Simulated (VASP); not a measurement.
# HfC (Fm-3m) in VASP: further runs

The runs below take HfC through single point, with PBEsol.

All numbers are computed with VASP 6.6.1; they aren't measurements. Logs are shortened: lines on timing, memory, paths and dates and some standing lists are left out, and cuts for length are marked.

## Step 1: The cell of the first run

Symmetry: Fm-3m, No. 225, cubic system. Conventional cell: a = 4.574 Å, b = 4.574 Å, c = 4.574 Å, α = 90.00°, β = 90.00°, γ = 90.00°. Within 3.0 Å of Hf (site symmetry m-3m) lie 6 C at 2.29 Å. Within 3.0 Å of C (site symmetry m-3m) lie 6 Hf at 2.29 Å.

## Step 2: Single point, PBEsol (11.96 Å³/atom)

File INCAR:

```
SYSTEM = HfC
PREC = Accurate
ENCUT = 600
EDIFF = 1E-6
ISMEAR = 0
SIGMA = 0.05
LREAL = .False.
LASPH = .True.
NELM = 120
ALGO = Normal
ISIF = 2
LWAVE = .False.
LCHARG = .True.
GGA = PS
LELF = .True.
LVHAR = .True.
NBANDS = 14
GGA_COMPAT = .False.
```

File KPOINTS:

```
Automatic mesh
0
Gamma
  12 12 12
  0 0 0
```

File POSCAR:

```
HfC
1.0
    0.0000000000      2.2868467526      2.2868467526
    2.2868467526      0.0000000000      2.2868467526
    2.2868467526      2.2868467526      0.0000000000
Hf C
1 1
Direct
    0.5000000000      0.5000000000      0.5000000000
    0.0000000000      0.0000000000      0.0000000000
```

Potentials or basis: VASP PAW PBE potentials, release 64 (Hf_pv, C).

Run with:

```console
$ cat potpaw_PBE.64/Hf_pv/POTCAR potpaw_PBE.64/C/POTCAR > POTCAR
$ mpirun -np 1 vasp_std > vasp.out
```

OUTCAR:

```text
SYSTEM = HfC
   PREC = Accurate
   ENCUT = 600
   EDIFF = 1E-6
   ISMEAR = 0
   LREAL = .False.
   LASPH = .True.
   NELM = 120
   ISIF = 2
   GGA = PS

 ion  position               nearest neighbor table
   1  0.500  0.500  0.500-   2 2.29   2 2.29   2 2.29   2 2.29   2 2.29   2 2.29
   2  0.000  0.000  0.000-   1 2.29   1 2.29   1 2.29   1 2.29   1 2.29   1 2.29

  LATTYP: Found a face centered cubic cell.
 ALAT       =     4.5736935052

  Lattice vectors:

 A1 = (   0.0000000000,   2.2868467526,   2.2868467526)
 A2 = (   2.2868467526,   0.0000000000,   2.2868467526)
 A3 = (   2.2868467526,   2.2868467526,   0.0000000000)

Analysis of symmetry for initial positions (statically):
=====================================================================
 Subroutine PRICEL returns:
 Original cell was already a primitive cell.

 Routine SETGRP: Setting up the symmetry group for a
 face centered cubic supercell.

 Subroutine GETGRP returns: Found 48 space group operations
 (whereof 48 operations were pure point group operations)
 out of a pool of 48 trial point group operations.

The static configuration has the point symmetry O_h .

Analysis of symmetry for dynamics (positions and initial velocities):
=====================================================================
 Subroutine PRICEL returns:
 Original cell was already a primitive cell.

 Routine SETGRP: Setting up the symmetry group for a
 face centered cubic supercell.

 Subroutine GETGRP returns: Found 48 space group operations
 (whereof 48 operations were pure point group operations)
 out of a pool of 48 trial point group operations.

The dynamic configuration has the point symmetry O_h .

 Subroutine INISYM returns: Found 48 space group operations
 (whereof 48 operations are pure point group operations),
 and found     1 'primitive' translations

----------------------------------------------------------------------------------------

                                     Primitive cell

  volume of cell :      23.9189

  direct lattice vectors                    reciprocal lattice vectors
     0.000000000  2.286846753  2.286846753    -0.218641673  0.218641673  0.218641673
     2.286846753  0.000000000  2.286846753     0.218641673 -0.218641673  0.218641673
     2.286846753  2.286846753  0.000000000     0.218641673  0.218641673 -0.218641673

  length of vectors
     3.234089693  3.234089693  3.234089693     0.378698486  0.378698486  0.378698486

  position of ions in fractional coordinates (direct lattice)
     0.500000000  0.500000000  0.500000000
     0.000000000  0.000000000  0.000000000

  ion indices of the primitive-cell ions
   primitive index   ion index
                 1           1
                 2           2

----------------------------------------------------------------------------------------

 KPOINTS: Automatic mesh

Automatic generation of k-mesh.
 Grid dimensions read from file:
 generate k-points for:   12   12   12

 Generating k-lattice:

  Cartesian coordinates                     Fractional coordinates (reciprocal lattice)
    -0.018220139  0.018220139  0.018220139     0.083333333  0.000000000  0.000000000
     0.018220139 -0.018220139  0.018220139     0.000000000  0.083333333  0.000000000
     0.018220139  0.018220139 -0.018220139     0.000000000  0.000000000  0.083333333

  Length of vectors
     0.031558207  0.031558207  0.031558207

  Shift w.r.t. Gamma in fractional coordinates (k-lattice)
     0.000000000  0.000000000  0.000000000

 Subroutine IBZKPT returns following result:
 ===========================================

 Found     72 irreducible k-points:

 Following reciprocal coordinates:
            Coordinates               Weight
  0.000000  0.000000  0.000000      1.000000
  0.083333  0.000000  0.000000      8.000000
  0.166667  0.000000  0.000000      8.000000
  0.250000  0.000000  0.000000      8.000000
  0.333333  0.000000  0.000000      8.000000
  0.416667  0.000000  0.000000      8.000000
[... 16 lines left out ...]
  0.500000  0.166667  0.000000     24.000000
 -0.416667  0.166667  0.000000     24.000000
 [... further k-points ...]
   k-points           NKPTS =     72   k-points in BZ     NKDIM =     72   number of bands    NBANDS=     14
   number of dos      NEDOS =    301   number of ions     NIONS =      2
   total plane-waves  NPLWV =  21952
   dimension x,y,z NGX =    28 NGY =   28 NGZ =   28
   dimension x,y,z NGXF=    56 NGYF=   56 NGZF=   56
   ions per type =               1   1
   NGX,Y,Z   is equivalent  to a cutoff of  14.39, 14.39, 14.39 a.u.
   NGXF,Y,Z  is equivalent  to a cutoff of  28.79, 28.79, 28.79 a.u.
 SYSTEM =  HfC
   PREC   = accura    normal or accurate (medium, high low for compatibility)
   ISTART =      0    job   : 0-new  1-cont  2-samecut
   ICHARG =      2    charge: 1-file 2-atom 10-const
   ISPIN  =      1    spin polarized calculation?
   LNONCOLLINEAR =      F non collinear calculations
   LSORBIT =      F    spin-orbit coupling
   LASPH  =      T    aspherical Exc in radial PAW
   ENCUT  =  600.0 eV  44.10 Ry    6.64 a.u.   6.46  6.46  6.46*2*pi/ulx,y,z
   NELM   =    120;   NELMIN=  2; NELMDL= -5     # of ELM steps
   EDIFF  = 0.1E-05   stopping-criterion for ELM
   LREAL  =      F    real-space projection
   EDIFFG = 0.1E-04   stopping-criterion for IOM
   NSW    =      0    number of steps for IOM
   IBRION =     -1    ionic relax: 0-MD 1-quasi-New 2-CG
   NFREE  =      0    steps in history (QN), initial steepest desc. (CG)
   ISIF   =      2    stress and relaxation
   ISYM   =      2    0-nonsym 1-usesym 2-fastsym
   POTIM  = 0.5000    time-step for ionic-motion
   TEBEG  =    0.0;   TEEND  =   0.0 temperature during run
   PSTRESS=    0.0 pullay stress
   NELECT =      14.0000    total number of electrons
   NUPDOWN=      -1.0000    fix difference up-down
   EMIN   =  10.00;   EMAX   =-10.00  energy-range for DOS
   EFERMI =   0.00;   METHOD = LEGACY
   ISMEAR =     0;   SIGMA  =   0.05  broadening in eV -4-tet -1-fermi 0-gaus
   EFERMI_NEDOS =   21; number of points for ismear=-14 and -15
   IALGO  =     38    algorithm
   IMIX   =      4    mixing-type and parameters
     AMIX     =   0.40;   BMIX     =  1.00
     AMIX_MAG =   1.60;   BMIX_MAG =  1.00
  volume/ion in A,a.u.               =      11.96        80.71
  Fermi-wavevector in a.u.,A,eV,Ry     =   1.369421  2.587831 25.515210  1.875315
  Thomas-Fermi vector in A             =   2.495298
   LORBIT       =      0    0 simple, 1 ext, 2 COOP (PROOUT), +10 PAW based schemes
   GGA     = PS    functional components
   LHFCALC =     F    Hartree Fock is set to
   AEXX    =    0.0000 exact exchange contribution
   IVDW    =     0    specifies the selected vdW correction
   LEPSILON=     F    determine dielectric tensor
   LRPA    =     F    only Hartree local field effects (RPA)
 non-spin polarized calculation
 Gauss-broadening in eV      SIGMA  =   0.05
  energy-cutoff  :      600.00
  volume of cell :       23.92
 maximum number of plane-waves:       821
 NGX is ok and might be reduce to    28

 number of electron      13.9999999 magnetization

 Free energy of the ion-electron system (eV)
  ---------------------------------------------------
  ext. energy  EPLUGINS =         0.00000000
  ---------------------------------------------------
  free energy    TOTEN  =       -22.18800191 eV

  energy without entropy =      -22.18747790  energy(sigma->0) =      -22.18773990

 E-fermi :   6.2541     XC(G=0): -12.6664

 val. band max:        6.1719796695   @ k =   0.5000   0.5000   0.0000
 cond. band min:       6.2687756801   @ k =   0.4167   0.3333   0.0000
 fundamental gap:      0.0967960106
 Fermi energy:         6.2540582078

 k-point     1 :       0.0000    0.0000    0.0000
  band No.  band energies     occupation
      1     -23.0688      2.00000
      2     -23.0688      2.00000
      3     -23.0688      2.00000
      4      -6.3466      2.00000
      5       7.2495      0.00000
      6       7.2495      0.00000
      7       7.2495      0.00000
      8       7.5472      0.00000
      9       7.5472      0.00000
     10       7.5472      0.00000
     11       9.7090      0.00000
     12       9.7090      0.00000
     13      13.6240      0.00000
     14      17.2826      0.00000

 k-point     2 :       0.0833    0.0000    0.0000
  band No.  band energies     occupation
      1     -23.1286      2.00000
      2     -23.0744      2.00000
      3     -23.0744      2.00000
      4      -6.1561      2.00000
      5       6.0891      2.00000
      6       6.4152      0.00001
      7       6.4152      0.00001
      8       7.8955      0.00000
      9       7.8955      0.00000
     10       8.2792      0.00000
     11      10.5812      0.00000
     12      10.5812      0.00000
     13      14.0059      0.00000
     14      17.8070      0.00000

 k-point     3 :       0.1667    0.0000    0.0000
  band No.  band energies     occupation
      1     -23.2882      2.00000
      2     -23.0894      2.00000
      3     -23.0894      2.00000
      4      -5.6142      2.00000
      5       4.5841      2.00000
      6       5.2924      2.00000
      7       5.2924      2.00000
      8       8.4673      0.00000
      9       8.4673      0.00000
     10       8.7928      0.00000
     11      12.2582      0.00000
     12      12.2582      0.00000
     13      14.9035      0.00000
     14      19.1728      0.00000
[... 324 lines left out ...]
 k-point    23 :       0.5000    0.1667    0.0000
  band No.  band energies     occupation
      1     -23.8030      2.00000
      2     -23.2738      2.00000
      3     -23.2011      2.00000
      4      -2.9311      2.00000
      5       0.7878      2.00000
      6       3.2554      2.00000
      7       3.6188      2.00000
      8       9.3460      0.00000
      9      12.0749      0.00000
     10      12.3533      0.00000
     11      15.0127      0.00000
     12      16.2338      0.00000
     13      18.1178      0.00000
     14      19.5382      0.00000

 k-point    24 :      -0.4167    0.1667    0.0000
  band No.  band energies     occupation
      1     -23.8110      2.00000
      2     -23.3021      2.00000
      3     -23.1811      2.00000
      4      -2.7222      2.00000
      5       0.5483      2.00000
      6       3.3027      2.00000
      7       3.3484      2.00000
      8      10.5832      0.00000
      9      11.4415      0.00000
     10      11.6533      0.00000
     11      15.2641      0.00000
     12      16.7598      0.00000
     13      17.7523      0.00000
     14      20.1217      0.00000

 [... further k-points ...]

------------------------ aborting loop because EDIFF is reached ----------------------------------------

  FORCE on cell =-STRESS in cart. coord.  units (eV):
  Direction    XX          YY          ZZ          XY          YZ          ZX
  --------------------------------------------------------------------------------------
  -------------------------------------------------------------------------------------
  Total        0.8103669      0.8103669      0.8103669      0.0000000     -0.0000000     -0.0000000
  in kB       54.2814055     54.2814055     54.2814055      0.0000000     -0.0000000     -0.0000000
  external PRESSURE =      54.2814055 kB  Pullay stress =       0.0000000 kB

 VOLUME and BASIS-vectors are now :
 -----------------------------------------------------------------------------
  energy-cutoff  :      600.00
  volume of cell :       23.92
      direct lattice vectors                 reciprocal lattice vectors
     0.000000000  2.286846753  2.286846753    -0.218641673  0.218641673  0.218641673
     2.286846753  0.000000000  2.286846753     0.218641673 -0.218641673  0.218641673
     2.286846753  2.286846753  0.000000000     0.218641673  0.218641673 -0.218641673

 POSITION                                       TOTAL-FORCE (eV/Angst)
 -----------------------------------------------------------------------------------
      2.28685      2.28685      2.28685         0.000000      0.000000      0.000000
      0.00000      0.00000      0.00000        -0.000000     -0.000000     -0.000000
 -----------------------------------------------------------------------------------
    total drift:                                0.000000      0.000000      0.000000

  FREE ENERGIE OF THE ION-ELECTRON SYSTEM (eV)
  ---------------------------------------------------
  free  energy   TOTEN  =       -22.1880019091 eV

  energy  without entropy=      -22.1874778972  energy(sigma->0) =      -22.18773990
```

It took 22 s on 1 thread of Intel Xeon 8259CL, shared host; peak memory 0.17 GiB.

Results:

* Free energy: -22.1880 eV
* Pressure: 5.4 GPa
* Band gap on the k mesh: zero (bands 7 and 8 overlap by 1.48 eV)

Caveat: the cell stands under pressure; the PAW data sets were made with another functional, which shifts forces and pressure a little; spin-orbit coupling is left out, which moves the levels of the heavy elements.

(Continued in part 2 of 2.)

The gap in the log of VASP goes by the Fermi energy; the results here count the filled bands.